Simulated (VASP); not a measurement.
# LiO3 (ReO3 type) (Pm-3m) in VASP: further runs

Runs on LiO3 (ReO3 type). Level: PBE. Tasks: single point.

All numbers are computed with VASP 6.6.1; they aren't measurements. Logs are shortened: lines on timing, memory, paths and dates and some standing lists are left out, and cuts for length are marked.

**1. The cell of the first run**

It takes space group Pm-3m (No. 221, cubic). The conventional cell has a = 3.536 Å, b = 3.536 Å, c = 3.536 Å, α = 90.00°, β = 90.00°, γ = 90.00°. Li (site symmetry m-3m) has 6 O at 1.77 Å within 2.3 Å. O (site symmetry 4/mmm) has 2 Li at 1.77 Å within 2.3 Å.

**2. Single point, PBE**

INCAR

```
SYSTEM = LiO3
  ALGO = Normal
  EDIFF = 1E-6
  ENCUT = 520
  GGA = PE
  ISIF = 2
  ISMEAR = -1
  LASPH = .True.
  LCHARG = .False.
  LREAL = .False.
  LWAVE = .False.
  NBANDS = 18
  NELM = 100
  PREC = Accurate
  SIGMA = 0.06122561905347299
```

KPOINTS

```
k-points
0
Gamma
  30 30 30
  0 0 0
```

POSCAR

```
LiO3
1.0
    3.5363096498      0.0000000000      0.0000000000
    0.0000000000      3.5363096498      0.0000000000
    0.0000000000      0.0000000000      3.5363096498
Li O
1 3
Direct
    0.0000000000      0.0000000000      0.0000000000
    0.5000000000      0.0000000000      0.0000000000
    0.0000000000      0.5000000000      0.0000000000
    0.0000000000      0.0000000000      0.5000000000
```

Potentials or basis: VASP PAW PBE potentials, release 64 (Li_sv, O).

Launch:

```
> cat potpaw_PBE.64/Li_sv/POTCAR potpaw_PBE.64/O/POTCAR > POTCAR
> mpirun -np 1 vasp_std > vasp.out
```

OUTCAR:

```text
SYSTEM = LiO3
   EDIFF = 1E-6
   ENCUT = 520
   GGA = PE
   ISIF = 2
   ISMEAR = -1
   LASPH = .True.
   LREAL = .False.
   NELM = 100
   PREC = Accurate

 ion  position               nearest neighbor table
   1  0.000  0.000  0.000-   2 1.77   3 1.77   4 1.77   4 1.77   3 1.77   2 1.77
   2  0.500  0.000  0.000-   1 1.77   1 1.77
   3  0.000  0.500  0.000-   1 1.77   1 1.77
   4  0.000  0.000  0.500-   1 1.77   1 1.77

  LATTYP: Found a simple cubic cell.
 ALAT       =     3.5363096498

  Lattice vectors:

 A1 = (   3.5363096498,   0.0000000000,   0.0000000000)
 A2 = (   0.0000000000,   3.5363096498,   0.0000000000)
 A3 = (   0.0000000000,   0.0000000000,   3.5363096498)

Analysis of symmetry for initial positions (statically):
=====================================================================
 Subroutine PRICEL returns:
 Original cell was already a primitive cell.

 Routine SETGRP: Setting up the symmetry group for a
 simple cubic supercell.

 Subroutine GETGRP returns: Found 48 space group operations
 (whereof 48 operations were pure point group operations)
 out of a pool of 48 trial point group operations.

The static configuration has the point symmetry O_h .

Analysis of symmetry for dynamics (positions and initial velocities):
=====================================================================
 Subroutine PRICEL returns:
 Original cell was already a primitive cell.

 Routine SETGRP: Setting up the symmetry group for a
 simple cubic supercell.

 Subroutine GETGRP returns: Found 48 space group operations
 (whereof 48 operations were pure point group operations)
 out of a pool of 48 trial point group operations.

The dynamic configuration has the point symmetry O_h .

 Subroutine INISYM returns: Found 48 space group operations
 (whereof 48 operations are pure point group operations),
 and found     1 'primitive' translations

----------------------------------------------------------------------------------------

                                     Primitive cell

  volume of cell :      44.2233

  direct lattice vectors                    reciprocal lattice vectors
     3.536309650  0.000000000  0.000000000     0.282780667  0.000000000  0.000000000
     0.000000000  3.536309650  0.000000000     0.000000000  0.282780667  0.000000000
     0.000000000  0.000000000  3.536309650     0.000000000  0.000000000  0.282780667

  length of vectors
     3.536309650  3.536309650  3.536309650     0.282780667  0.282780667  0.282780667
[... 86 lines left out ...]
   LREAL  =      F    real-space projection
   EDIFFG = 0.1E-04   stopping-criterion for IOM
   NSW    =      0    number of steps for IOM
   IBRION =     -1    ionic relax: 0-MD 1-quasi-New 2-CG
   NFREE  =      0    steps in history (QN), initial steepest desc. (CG)
   ISIF   =      2    stress and relaxation
   ISYM   =      2    0-nonsym 1-usesym 2-fastsym
   POTIM  = 0.5000    time-step for ionic-motion
   TEBEG  =    0.0;   TEEND  =   0.0 temperature during run
   PSTRESS=    0.0 pullay stress
   NELECT =      21.0000    total number of electrons
   NUPDOWN=      -1.0000    fix difference up-down
   EMIN   =  10.00;   EMAX   =-10.00  energy-range for DOS
   EFERMI =   0.00;   METHOD = LEGACY
   ISMEAR =    -1;   SIGMA  =   0.06  broadening in eV -4-tet -1-fermi 0-gaus
   EFERMI_NEDOS =   21; number of points for ismear=-14 and -15
   IALGO  =     38    algorithm
   IMIX   =      4    mixing-type and parameters
     AMIX     =   0.40;   BMIX     =  1.00
     AMIX_MAG =   1.60;   BMIX_MAG =  1.00
  volume/ion in A,a.u.               =      11.06        74.61
  Fermi-wavevector in a.u.,A,eV,Ry     =   1.277216  2.413588 22.194917  1.631280
  Thomas-Fermi vector in A             =   2.409828
   LORBIT       =      0    0 simple, 1 ext, 2 COOP (PROOUT), +10 PAW based schemes
   GGA     = PE    functional components
   LHFCALC =     F    Hartree Fock is set to
   AEXX    =    0.0000 exact exchange contribution
   IVDW    =     0    specifies the selected vdW correction
   LEPSILON=     F    determine dielectric tensor
   LRPA    =     F    only Hartree local field effects (RPA)
 non-spin polarized calculation
  energy-cutoff  :      520.00
  volume of cell :       44.22
 maximum number of plane-waves:      1215
 NGX is ok and might be reduce to    28

 number of electron      21.0000022 magnetization

 Free energy of the ion-electron system (eV)
  ---------------------------------------------------
  ext. energy  EPLUGINS =         0.00000000
  ---------------------------------------------------
  free energy    TOTEN  =       -12.30540557 eV

  energy without entropy =      -12.23491983  energy(sigma->0) =      -12.27016270

 E-fermi :  -1.9087     XC(G=0):  -9.1842

 val. band max:       -1.9088865611   @ k =   0.3333   0.2667   0.0000
 cond. band min:      -1.9080534722   @ k =   0.2667   0.1667   0.1000
 fundamental gap:      0.0008330889
 Fermi energy:        -1.9086657727

 k-point     1 :       0.0000    0.0000    0.0000
  band No.  band energies     occupation
      1     -42.8621      2.00000
      2     -19.3699      2.00000
      3     -17.2520      2.00000
      4     -17.2520      2.00000
      5      -5.4479      2.00000
      6      -5.4479      2.00000
[... 481 lines left out ...]
      5      -5.1445      2.00000
      6      -5.1372      2.00000
[... 10 lines left out ...]
     17      17.6775      0.00000
     18      17.6946      0.00000

 [... further k-points ...]

------------------------ aborting loop because EDIFF is reached ----------------------------------------

  FORCE on cell =-STRESS in cart. coord.  units (eV):
  Direction    XX          YY          ZZ          XY          YZ          ZX
  --------------------------------------------------------------------------------------
  -------------------------------------------------------------------------------------
  Total        0.7206574      0.7206574      0.7206574     -0.0000000     -0.0000000      0.0000000
  in kB       26.1089002     26.1089002     26.1089002     -0.0000000     -0.0000000      0.0000000
  external PRESSURE =      26.1089002 kB  Pullay stress =       0.0000000 kB

 VOLUME and BASIS-vectors are now :
 -----------------------------------------------------------------------------
  energy-cutoff  :      520.00
  volume of cell :       44.22
      direct lattice vectors                 reciprocal lattice vectors
     3.536309650  0.000000000  0.000000000     0.282780667  0.000000000  0.000000000
     0.000000000  3.536309650  0.000000000     0.000000000  0.282780667  0.000000000
     0.000000000  0.000000000  3.536309650     0.000000000  0.000000000  0.282780667

 POSITION                                       TOTAL-FORCE (eV/Angst)
 -----------------------------------------------------------------------------------
      0.00000      0.00000      0.00000         0.000000      0.000000      0.000000
      1.76815      0.00000      0.00000         0.000000      0.000000      0.000000
      0.00000      1.76815      0.00000         0.000000      0.000000      0.000000
      0.00000      0.00000      1.76815         0.000000      0.000000      0.000000
 -----------------------------------------------------------------------------------
    total drift:                               -0.000000      0.000000     -0.000000

  FREE ENERGIE OF THE ION-ELECTRON SYSTEM (eV)
  ---------------------------------------------------
  free  energy   TOTEN  =       -12.3054055675 eV

  energy  without entropy=      -12.2349198334  energy(sigma->0) =      -12.27016270
```

Run time: 3.3 min. Hardware: 1 thread of Intel Xeon 6975P-C (Granite Rapids), shared host; peak memory 0.55 GiB.

What came out:

```yaml
Free_energy: -12.3054 eV
Band_gap_on_the_k_mesh: zero (an odd number of electrons rules out a gap without spin polarisation)
```

Levels at points of the mesh, in eV from the Fermi level:
```csv
k point,band 7,band 8,band 9,band 10,band 11,band 12,band 13,band 14,band 15,band 16
"(0.00, 0.00, 0.00)",-3.54,-0.24,-0.24,-0.24,0.45,0.45,0.45,9.64,17.62,17.62
"(0.50, 0.00, 0.00)",-1.70,-1.15,-0.90,-0.90,-0.59,0.22,0.22,12.22,14.29,19.25
"(0.50, 0.50, 0.00)",-2.09,-1.09,-1.09,-0.84,-0.84,0.21,0.91,13.12,15.83,15.83
"(0.50, 0.50, 0.50)",-2.89,-2.89,0.23,0.23,0.92,0.92,0.92,11.67,16.54,16.54
```

Caveat: the cutoff is under 1.25 times the usual one of these potentials, so pressure, stress and relaxed cells hold a basis-set (Pulay) error; an odd number of electrons without spin polarisation forces a metal; a magnetic or distorted state may lie lower.

(Part 1 of 2 ends here.)
